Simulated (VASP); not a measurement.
# Ge (Fddd) in VASP: further runs

The runs below take Ge through single point, relaxation of cell and atoms, with PBE.

All numbers are computed with VASP 6.6.1; they aren't measurements. Logs are shortened: lines on timing, memory, paths and dates and some standing lists are left out, and cuts for length are marked.

## Step 1: The cell of the first run

Symmetry: Fddd, No. 70, orthorhombic system. Conventional cell: a = 3.516 Å, b = 7.286 Å, c = 11.750 Å, α = 90.00°, β = 90.00°, γ = 90.00°. Within 3.1 Å of Ge (site symmetry 2) lie 4 Ge at 2.37 to 2.43 Å.

The cell was generated, and may not be a known phase.

## Step 2: Single point, PBE

INCAR

```
SYSTEM = Ge
  PREC = Accurate
  ENCUT = 520
  EDIFF = 1E-6
  ISMEAR = 0
  SIGMA = 0.1
  LREAL = .False.
  LASPH = .True.
  NELM = 80
  ALGO = Normal
  ISIF = 2
  LWAVE = .False.
  LCHARG = .False.
  GGA = PE
  NBANDS = 36
```

KPOINTS

```
Automatic mesh
0
Gamma
  6 6 6
  0 0 0
```

POSCAR

```
Ge
1.0
    0.0000000000      3.6429315700      5.8751053100
    1.7582437700      0.0000000000      5.8751053100
    1.7582437700      3.6429315700      0.0000000000
Ge
4
Direct
    0.8173305400      0.8173305400      0.1826694600
    0.0673305400      0.0673305400      0.4326694600
    0.1826694600      0.1826694600      0.8173305400
    0.4326694600      0.4326694600      0.0673305400
```

Potentials or basis: VASP PAW PBE potentials, release 64 (Ge_d).

Command:

```sh
$ cat potpaw_PBE.64/Ge_d/POTCAR > POTCAR
$ mpirun -np 1 vasp_std > vasp.out
```

OUTCAR:

```text
SYSTEM = Ge
   PREC = Accurate
   ENCUT = 520
   EDIFF = 1E-6
   ISMEAR = 0
   LREAL = .False.
   LASPH = .True.
   NELM = 80
   ISIF = 2
   GGA = PE

 ion  position               nearest neighbor table
   1  0.817  0.817  0.183-   3 2.37   3 2.37   4 2.43   4 2.43
   2  0.067  0.067  0.433-   4 2.37   4 2.37   3 2.43   3 2.43
   3  0.183  0.183  0.817-   1 2.37   1 2.37   2 2.43   2 2.43
   4  0.433  0.433  0.067-   2 2.37   2 2.37   1 2.43   1 2.43

  LATTYP: Found a face centered orthorhombic cell.
 ALAT       =     3.5164875400
 B/A-ratio  =     2.0719149598
 C/A-ratio  =     3.3414623218

  Lattice vectors:

 A1 = (   0.0000000000,   3.6429315700,   5.8751053100)
 A2 = (   1.7582437700,   0.0000000000,   5.8751053100)
 A3 = (   1.7582437700,   3.6429315700,   0.0000000000)

Analysis of symmetry for initial positions (statically):
=====================================================================
 Subroutine PRICEL returns:
 Original cell was already a primitive cell.

 Routine SETGRP: Setting up the symmetry group for a
 face centered orthorhombic supercell.

 Subroutine GETGRP returns: Found  8 space group operations
 (whereof  4 operations were pure point group operations)
 out of a pool of  8 trial point group operations.

The static configuration has the point symmetry D_2 .
 The point group associated with its full space group is D_2h.

Analysis of symmetry for dynamics (positions and initial velocities):
=====================================================================
 Subroutine PRICEL returns:
 Original cell was already a primitive cell.

 Routine SETGRP: Setting up the symmetry group for a
 face centered orthorhombic supercell.

 Subroutine GETGRP returns: Found  8 space group operations
 (whereof  4 operations were pure point group operations)
 out of a pool of  8 trial point group operations.

The dynamic configuration has the point symmetry D_2 .
 The point group associated with its full space group is D_2h.

 Subroutine INISYM returns: Found  8 space group operations
 (whereof  4 operations are pure point group operations),
 and found     1 'primitive' translations

----------------------------------------------------------------------------------------

                                     Primitive cell

  volume of cell :      75.2620

  direct lattice vectors                    reciprocal lattice vectors
     0.000000000  3.642931570  5.875105310    -0.284374675  0.137252098  0.085104857
     1.758243770  0.000000000  5.875105310     0.284374675 -0.137252098  0.085104857
     1.758243770  3.642931570  0.000000000     0.284374675  0.137252098 -0.085104857

  length of vectors
     6.912872979  6.132559299  4.045042840     0.327032003  0.327032003  0.327032003

  position of ions in fractional coordinates (direct lattice)
     0.817330540  0.817330540  0.182669460
     0.067330540  0.067330540  0.432669460
     0.182669460  0.182669460  0.817330540
     0.432669460  0.432669460  0.067330540

  ion indices of the primitive-cell ions
   primitive index   ion index
                 1           1
                 2           2
                 3           3
                 4           4

----------------------------------------------------------------------------------------

 KPOINTS: Automatic mesh

Automatic generation of k-mesh.
 Grid dimensions read from file:
 generate k-points for:    6    6    6

 Generating k-lattice:

  Cartesian coordinates                     Fractional coordinates (reciprocal lattice)
    -0.047395779  0.022875350  0.014184143     0.166666667  0.000000000  0.000000000
     0.047395779 -0.022875350  0.014184143     0.000000000  0.166666667  0.000000000
     0.047395779  0.022875350 -0.014184143    -0.000000000 -0.000000000  0.166666667

  Length of vectors
     0.054505334  0.054505334  0.054505334

  Shift w.r.t. Gamma in fractional coordinates (k-lattice)
     0.000000000  0.000000000  0.000000000

 Subroutine IBZKPT returns following result:
 ===========================================

 Found     46 irreducible k-points:

 Following reciprocal coordinates:
            Coordinates               Weight
  0.000000  0.000000  0.000000      1.000000
  0.166667  0.000000  0.000000      8.000000
  0.333333 -0.000000  0.000000      8.000000
  0.500000 -0.000000  0.000000      4.000000
  0.166667  0.166667  0.000000      2.000000
  0.333333  0.166667 -0.000000      8.000000
[... 16 lines left out ...]
 -0.166667  0.166667  0.166667      8.000000
  0.500000  0.333333  0.166667      4.000000
 [... further k-points ...]
   k-points           NKPTS =     46   k-points in BZ     NKDIM =     46   number of bands    NBANDS=     36
   number of dos      NEDOS =    301   number of ions     NIONS =      4
   total plane-waves  NPLWV =  77760
   dimension x,y,z NGX =    54 NGY =   48 NGZ =   30
   dimension x,y,z NGXF=   108 NGYF=   96 NGZF=   60
   ions per type =               4
   NGX,Y,Z   is equivalent  to a cutoff of  12.99, 13.01, 12.33 a.u.
   NGXF,Y,Z  is equivalent  to a cutoff of  25.97, 26.02, 24.66 a.u.
 SYSTEM =  Ge
   PREC   = accura    normal or accurate (medium, high low for compatibility)
   ISTART =      0    job   : 0-new  1-cont  2-samecut
   ICHARG =      2    charge: 1-file 2-atom 10-const
   ISPIN  =      1    spin polarized calculation?
   LNONCOLLINEAR =      F non collinear calculations
   LSORBIT =      F    spin-orbit coupling
   LASPH  =      T    aspherical Exc in radial PAW
   ENCUT  =  520.0 eV  38.22 Ry    6.18 a.u.  12.85 11.40  7.52*2*pi/ulx,y,z
   NELM   =     80;   NELMIN=  2; NELMDL= -5     # of ELM steps
   EDIFF  = 0.1E-05   stopping-criterion for ELM
   LREAL  =      F    real-space projection
   EDIFFG = 0.1E-04   stopping-criterion for IOM
   NSW    =      0    number of steps for IOM
   IBRION =     -1    ionic relax: 0-MD 1-quasi-New 2-CG
   NFREE  =      0    steps in history (QN), initial steepest desc. (CG)
   ISIF   =      2    stress and relaxation
   ISYM   =      2    0-nonsym 1-usesym 2-fastsym
   POTIM  = 0.5000    time-step for ionic-motion
   TEBEG  =    0.0;   TEEND  =   0.0 temperature during run
   PSTRESS=    0.0 pullay stress
   NELECT =      56.0000    total number of electrons
   NUPDOWN=      -1.0000    fix difference up-down
   EMIN   =  10.00;   EMAX   =-10.00  energy-range for DOS
   EFERMI =   0.00;   METHOD = LEGACY
   ISMEAR =     0;   SIGMA  =   0.10  broadening in eV -4-tet -1-fermi 0-gaus
   EFERMI_NEDOS =   21; number of points for ismear=-14 and -15
   IALGO  =     38    algorithm
   IMIX   =      4    mixing-type and parameters
     AMIX     =   0.40;   BMIX     =  1.00
     AMIX_MAG =   1.60;   BMIX_MAG =  1.00
  volume/ion in A,a.u.               =      18.82       126.97
  Fermi-wavevector in a.u.,A,eV,Ry     =   1.483471  2.803353 29.942135  2.200685
  Thomas-Fermi vector in A             =   2.597128
   LORBIT       =      0    0 simple, 1 ext, 2 COOP (PROOUT), +10 PAW based schemes
   GGA     = PE    functional components
   LHFCALC =     F    Hartree Fock is set to
   AEXX    =    0.0000 exact exchange contribution
   IVDW    =     0    specifies the selected vdW correction
   LEPSILON=     F    determine dielectric tensor
   LRPA    =     F    only Hartree local field effects (RPA)
 non-spin polarized calculation
 Gauss-broadening in eV      SIGMA  =   0.10
  energy-cutoff  :      520.00
  volume of cell :       75.26
 maximum number of plane-waves:      2055
 NGX is ok and might be reduce to    54

 number of electron      56.0000006 magnetization

 Free energy of the ion-electron system (eV)
  ---------------------------------------------------
  ext. energy  EPLUGINS =         0.00000000
  ---------------------------------------------------
  free energy    TOTEN  =       -16.48553396 eV

  energy without entropy =      -16.48116080  energy(sigma->0) =      -16.48334738

 E-fermi :   6.6272     XC(G=0): -11.0337

 val. band max:        6.6213122803   @ k =   0.0000   0.0000   0.0000
 cond. band min:       6.6415057904   @ k =   0.1667   0.0000   0.1667
 fundamental gap:      0.0201935101
 Fermi energy:         6.6272397232

 k-point     1 :       0.0000    0.0000    0.0000
  band No.  band energies     occupation
      1     -18.3028      2.00000
      2     -18.2548      2.00000
      3     -18.1828      2.00000
      4     -18.1778      2.00000
      5     -18.1630      2.00000
      6     -18.1381      2.00000
[... 28 lines left out ...]
     35      12.7912      0.00000
     36      13.1849      0.00000

 k-point     2 :       0.1667    0.0000    0.0000
  band No.  band energies     occupation
      1     -18.2971      2.00000
      2     -18.2412      2.00000
      3     -18.1761      2.00000
      4     -18.1666      2.00000
      5     -18.1588      2.00000
      6     -18.1477      2.00000
[... 28 lines left out ...]
     35      13.3956      0.00000
     36      14.2372      0.00000

 k-point     3 :       0.3333   -0.0000    0.0000
  band No.  band energies     occupation
      1     -18.2721      2.00000
      2     -18.2052      2.00000
      3     -18.2000      2.00000
      4     -18.1780      2.00000
      5     -18.1529      2.00000
      6     -18.1254      2.00000
[... 28 lines left out ...]
     35      13.4138      0.00000
     36      14.9338      0.00000
[... 742 lines left out ...]
 k-point    23 :      -0.1667    0.1667    0.1667
  band No.  band energies     occupation
      1     -18.2475      2.00000
      2     -18.2290      2.00000
      3     -18.2067      2.00000
      4     -18.1804      2.00000
      5     -18.1378      2.00000
      6     -18.0956      2.00000
[... 28 lines left out ...]
     35      12.6596      0.00000
     36      13.2872      0.00000

 k-point    24 :       0.5000    0.3333    0.1667
  band No.  band energies     occupation
      1     -18.2911      2.00000
      2     -18.2660      2.00000
      3     -18.1924      2.00000
      4     -18.1825      2.00000
      5     -18.1500      2.00000
      6     -18.1389      2.00000
[... 28 lines left out ...]
     35      12.6022      0.00000
     36      13.0622      0.00000

 [... further k-points ...]

------------------------ aborting loop because EDIFF is reached ----------------------------------------

  FORCE on cell =-STRESS in cart. coord.  units (eV):
  Direction    XX          YY          ZZ          XY          YZ          ZX
  --------------------------------------------------------------------------------------
  -------------------------------------------------------------------------------------
  Total       11.0917904      3.9281930      6.3139989      0.0000000      0.0000000      0.0000000
  in kB      236.1220179     83.6233673    134.4123997      0.0000000      0.0000000      0.0000000
  external PRESSURE =     151.3859283 kB  Pullay stress =       0.0000000 kB

 VOLUME and BASIS-vectors are now :
 -----------------------------------------------------------------------------
  energy-cutoff  :      520.00
  volume of cell :       75.26
      direct lattice vectors                 reciprocal lattice vectors
     0.000000000  3.642931570  5.875105310    -0.284374675  0.137252098  0.085104857
     1.758243770  0.000000000  5.875105310     0.284374675 -0.137252098  0.085104857
     1.758243770  3.642931570  0.000000000     0.284374675  0.137252098 -0.085104857

 POSITION                                       TOTAL-FORCE (eV/Angst)
 -----------------------------------------------------------------------------------
      1.75824      3.64293      9.60381         0.000000      0.000000      0.466199
      0.87912      1.82147      0.79115         0.000000     -0.000000      0.466199
      1.75824      3.64293      2.14640         0.000000      0.000000     -0.466199
      0.87912      1.82147      5.08396         0.000000     -0.000000     -0.466199
 -----------------------------------------------------------------------------------
    total drift:                               -0.000000     -0.000000      0.000000

  FREE ENERGIE OF THE ION-ELECTRON SYSTEM (eV)
  ---------------------------------------------------
  free  energy   TOTEN  =       -16.4855339650 eV

  energy  without entropy=      -16.4811607958  energy(sigma->0) =      -16.48334738
```

It took 2.5 min on 1 thread of Intel Xeon Platinum 8375C at 2.90GHz (Ice Lake), shared host; peak memory 0.3 GiB.

What came out:

| Quantity | Value |
| --- | --- |
| Free energy | -16.4855 eV |
| Pressure | 15.1 GPa |
| Largest force | 0.466 eV/Å |
| Band gap on the k mesh | zero (bands 28 and 29 overlap by 0.62 eV) |

Forces in eV/Å, atoms in the order of the input:
```
Ge   0.000  0.000  0.466
Ge   0.000  0.000  0.466
Ge   0.000  0.000 -0.466
Ge   0.000  0.000 -0.466
```

Levels at points of the mesh, in eV from the Fermi level:
| k point | band 24 | band 25 | band 26 | band 27 | band 28 | band 29 | band 30 | band 31 | band 32 | band 33 |
| --- | --- | --- | --- | --- | --- | --- | --- | --- | --- | --- |
| (0.00, 0.00, 0.00) | -2.89 | -0.09 | -0.01 | 0.11 | 0.44 | 0.59 | 0.87 | 2.88 | 3.80 | 4.19 |
| (0.50, 0.00, 0.00) | -6.99 | -4.30 | -3.94 | -2.07 | -1.66 | -0.18 | 0.77 | 2.31 | 4.09 | 5.22 |
| (0.50, 0.50, 0.00) | -4.90 | -1.91 | -1.91 | 0.11 | 0.11 | 1.93 | 1.93 | 3.86 | 3.86 | 5.61 |
| (0.50, 0.00, 0.50) | -6.84 | -4.74 | -4.74 | -0.81 | -0.81 | 1.90 | 1.90 | 5.95 | 5.95 | 6.66 |
| (0.00, 0.50, 0.50) | -8.19 | -1.68 | -1.68 | -1.23 | -1.23 | 0.98 | 0.98 | 4.18 | 4.18 | 4.27 |

Caveat: the stress differs along the axes, from 8 to 24 GPa; semilocal functionals underestimate gaps, and a narrow one can read as zero.

## Step 3: Single point, PBE

This run uses another cell than the first one, of 22.20 Å³/atom.

INCAR

```
  PREC = Accurate
  ENCUT = 520
  EDIFF = 1E-6
  ISMEAR = 0
  SIGMA = 0.1
  LREAL = False
  LASPH = True
  NELM = 60
  ALGO = Normal
  ISIF = 2
  LWAVE = False
  LCHARG = False
  GGA = PE
  NBANDS = 36
```

KPOINTS

```
regular mesh
0
Gamma
  6 6 6
```

POSCAR

```
Ge
1.0
    0.0000000000      3.8113982649      5.9571563072
    1.9552070460      0.0000000000      5.9571563072
    1.9552070460      3.8113982649      0.0000000000
Ge
4
Direct
    0.8159797650      0.8159797650      0.1840202350
    0.0659797650      0.0659797650      0.4340202350
    0.1840202350      0.1840202350      0.8159797650
    0.4340202350      0.4340202350      0.0659797650
```

Potentials or basis: VASP PAW PBE potentials, release 64 (Ge_d).

Command:

```sh
$ cat potpaw_PBE.64/Ge_d/POTCAR > POTCAR
$ mpirun -np 1 vasp_std > vasp.out
```

It took 2.6 min on 1 thread of Intel Xeon Platinum 8375C at 2.90GHz (Ice Lake), shared host; peak memory 0.31 GiB.

The run converged. Its results:

```yaml
Free_energy: -17.1665 eV
Pressure: 0.0 GPa
Largest_force: 0.009 eV/Å
Band_gap_on_the_k_mesh: zero (bands 28 and 29 overlap by 0.15 eV)
```

Forces on the atoms (eV/Å):
```
Ge   0.000  0.000 -0.009
Ge   0.000  0.000 -0.009
Ge   0.000  0.000  0.009
Ge   0.000  0.000  0.009
```

Levels at points of the mesh, in eV from the Fermi level:
| k point | band 26 | band 27 | band 28 | band 29 | band 30 | band 31 |
| --- | --- | --- | --- | --- | --- | --- |
| (0.00, 0.00, 0.00) | -0.72 | 0.01 | 0.08 | 0.55 | 0.76 | 2.66 |
| (0.50, 0.00, 0.00) | -3.19 | -1.59 | -1.27 | -0.07 | 1.14 | 2.42 |
| (0.50, 0.50, 0.00) | -1.75 | -0.22 | -0.22 | 1.54 | 1.54 | 2.80 |
| (0.50, 0.00, 0.50) | -3.72 | -1.27 | -1.27 | 1.01 | 1.01 | 5.56 |
| (0.00, 0.50, 0.50) | -1.67 | -0.89 | -0.89 | 0.57 | 0.57 | 3.59 |

Caveat: semilocal functionals underestimate gaps, and a narrow one can read as zero.

## Step 4: Relaxation of cell and atoms, PBE

INCAR

```
SYSTEM = Ge
PREC = Accurate
ENCUT = 600
EDIFF = 1E-6
ISMEAR = 0
SIGMA = 0.1
LREAL = .FALSE.
LASPH = .TRUE.
NELM = 80
ALGO = Normal
ISIF = 3
LWAVE = .FALSE.
LCHARG = .FALSE.
GGA = PE
IBRION = 2
NSW = 90
EDIFFG = -0.04
```

KPOINTS

```
regular mesh
0
G
  6 6 6
  0 0 0
```

POSCAR

```
Ge
1.0
    0.0000000000      3.6429315700      5.8751053100
    1.7582437700      0.0000000000      5.8751053100
    1.7582437700      3.6429315700      0.0000000000
Ge
4
Direct
    0.8173305400      0.8173305400      0.1826694600
    0.0673305400      0.0673305400      0.4326694600
    0.1826694600      0.1826694600      0.8173305400
    0.4326694600      0.4326694600      0.0673305400
```

Command:

```sh
$ cat potpaw_PBE.64/Ge_d/POTCAR > POTCAR
$ mpirun -np 1 vasp_std > vasp.out
```

It took 21 min on 1 thread of Intel Xeon Platinum 8375C at 2.90GHz (Ice Lake), shared host; peak memory 0.35 GiB.

The run converged. Its results:

| Property | Result |
| --- | --- |
| Free energy | -17.1647 eV |
| Relaxed volume | 22.19 Å³/atom |
| Relaxed cell | a = 7.075 Å, b = 6.280 Å, c = 4.274 Å, α = 81.80°, β = 61.48°, γ = 36.72° |
| Space group after relaxing (to 0.1 Å) | Fddd (No. 70) |
| Energy gained by relaxing | 169.7 meV/atom |
| Ionic steps | 11 |
| Pressure after relaxing | 0.0 GPa |
| Largest force after relaxing | 0.009 eV/Å |
| Band gap on the k mesh | zero (bands 28 and 29 overlap by 0.16 eV) |

Forces on the atoms (eV/Å):
```
Ge   0.000  0.000  0.009
Ge   0.000  0.000  0.009
Ge   0.000  0.000 -0.009
Ge   0.000  0.000 -0.009
```

Stress tensor (GPa, compression positive):
```
-0.10  0.00  0.00
 0.00  0.25  0.00
 0.00  0.00 -0.03
```

The path:
| step | energy change (eV) | largest force (eV/Å) | pressure (GPa) | volume (Å³) |
| --- | --- | --- | --- | --- |
| 1 | 0.0000 | 0.4665 | 15.20 | 75.26 |
| 2 | -0.4884 | 0.5872 | -4.12 | 96.27 |
| 3 | -0.6243 | 0.4202 | 0.25 | 88.21 |
| 4 | -0.6242 | 0.4304 | 0.08 | 88.48 |
| 5 | -0.6598 | 0.1765 | -0.23 | 89.24 |
| 6 | -0.6700 | 0.1313 | -0.64 | 90.19 |
| 7 | -0.6710 | 0.0673 | -0.68 | 89.99 |
| 8 | -0.6781 | 0.0577 | 0.11 | 88.77 |
| 9 | -0.6781 | 0.0574 | 0.14 | 88.69 |
| 10 | -0.6782 | 0.0562 | 0.13 | 88.55 |
| 11 | -0.6789 | 0.0094 | 0.04 | 88.74 |

Final structure:
```
CELL_PARAMETERS angstrom
0.00000 3.79950 5.96778
1.95690 0.00000 5.96778
1.95690 3.79950 0.00000
ATOMIC_POSITIONS crystal
Ge 0.81577 0.81577 0.18423
Ge 0.06577 0.06577 0.43423
Ge 0.18423 0.18423 0.81577
Ge 0.43423 0.43423 0.06577
```

Levels at points of the mesh, in eV from the Fermi level:
```
           k point  band 26  band 27  band 28  band 29  band 30  band 31
(0.00, 0.00, 0.00)    -0.73     0.01     0.09     0.54     0.80     2.64
(0.50, 0.00, 0.00)    -3.20    -1.59    -1.27    -0.07     1.13     2.41
(0.50, 0.50, 0.00)    -1.74    -0.22    -0.22     1.54     1.54     2.81
(0.50, 0.00, 0.50)    -3.73    -1.30    -1.30     0.98     0.98     5.53
(0.00, 0.50, 0.50)    -1.70    -0.91    -0.91     0.53     0.53     3.57
```

Caveat: the volume moved by over 15 % at a fixed basis, so the end points are rough; semilocal functionals underestimate gaps, and a narrow one can read as zero.

## Step 5: Overview

```csv
task,cell,cutoff (eV),gap on the mesh (eV),pressure (GPa),largest force (eV/Å)
single point,"a = 6.913, b = 6.133, c = 4.045 Å, angles 82.8, 61.7, 35.5°, 4 atoms, atomic positions A",520,none,15.1,0.47
single point,"a = 7.072, b = 6.270, c = 4.284 Å, angles 81.8, 61.3, 36.8°, 4 atoms, atomic positions B",520,none,0.0,0.01
relaxation of cell and atoms,"relaxed from a = 6.913, b = 6.133, c = 4.045 Å, angles 82.8, 61.7, 35.5°, 4 atoms, atomic positions A",600,none,0.0,0.01
```

Alike in all rows: level PBE; potentials or basis VASP PAW PBE potentials, release 64 (Ge_d); no spin polarisation; k mesh 6 × 6 × 6; smearing gaussian 0.1 eV.

Caveats: semilocal functionals underestimate gaps, and a narrow one can read as zero; the stress differs along the axes, from 8 to 24 GPa (at least some runs); the volume moved by over 15 % at a fixed basis, so the end points are rough (at least some runs).

Absolute energies hang on the potentials; compare differences alone.

The gap in the log of VASP goes by the Fermi energy; the results here count the filled bands.